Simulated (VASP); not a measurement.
Wanted: the native input for a VASP 6.6.1 run.

```yaml
Task: single point
Functional: PBE
Potentials_or_basis: VASP PAW PBE potentials, release 64 (Ti_sv, Te)
Cutoff: 500 eV
k_mesh: 6 × 6 × 6
Occupations: fermi-dirac, width 0.05 eV
Spin: no spin polarisation
Dipole_correction: no
Further_INCAR_settings: ALGO = Normal; EDIFF = 1e-06; NBANDS = 16
```

The structure of TiTe lies in POSCAR:

```
TiTe
1.0
    0.0331059896      3.3105989600      3.3105989600
    3.3105989600      0.0331059896      3.3105989600
    3.3437049496      3.3437049496      0.0000000000
Ti Te
1 1
Direct
    0.0000000000      0.0000000000      0.0000000000
    0.2500000000      0.2500000000      0.2500000000
```

These files were run (other wordings do the same):

INCAR

```
ALGO     = Normal         # electronic algorithm
EDIFF    = 1E-6           # SCF threshold, eV
ENCUT    = 500            # plane-wave cutoff, eV
GGA      = PE             # functional
GGA_COMPAT= F            
ISIF     = 2              # what is computed and relaxed
ISMEAR   = -1             # smearing method
LASPH    = T              # aspherical terms in the spheres
LCHARG   = F              # write CHGCAR
LREAL    = F              # projectors in reciprocal space
LWAVE    = F              # write WAVECAR
NBANDS   = 16             # bands
NELM     = 120            # most SCF steps
PREC     = Accurate       # precision mode
SIGMA    = 0.05           # smearing width, eV
```

KPOINTS

```
k-points
0
Gamma
  6 6 6
```

Potentials or basis: VASP PAW PBE potentials, release 64 (Ti_sv, Te).

Command:

```sh
$ cat potpaw_PBE.64/Ti_sv/POTCAR potpaw_PBE.64/Te/POTCAR > POTCAR
$ mpirun -np 1 vasp_std > vasp.out
```

It gave:

```yaml
Pressure: -6.2 GPa
Largest_force: 0.097 eV/Å
Band_gap_on_the_k_mesh: zero (bands 9 and 10 overlap by 0.17 eV)
```

Caveat: the cell stands under tension; spin-orbit coupling is left out, which moves the levels of the heavy elements.

Run time: 51 s on 1 thread of Intel(R) Xeon(R) Processor (Emerald Rapids) (shared host), peak memory 0.23 GiB.
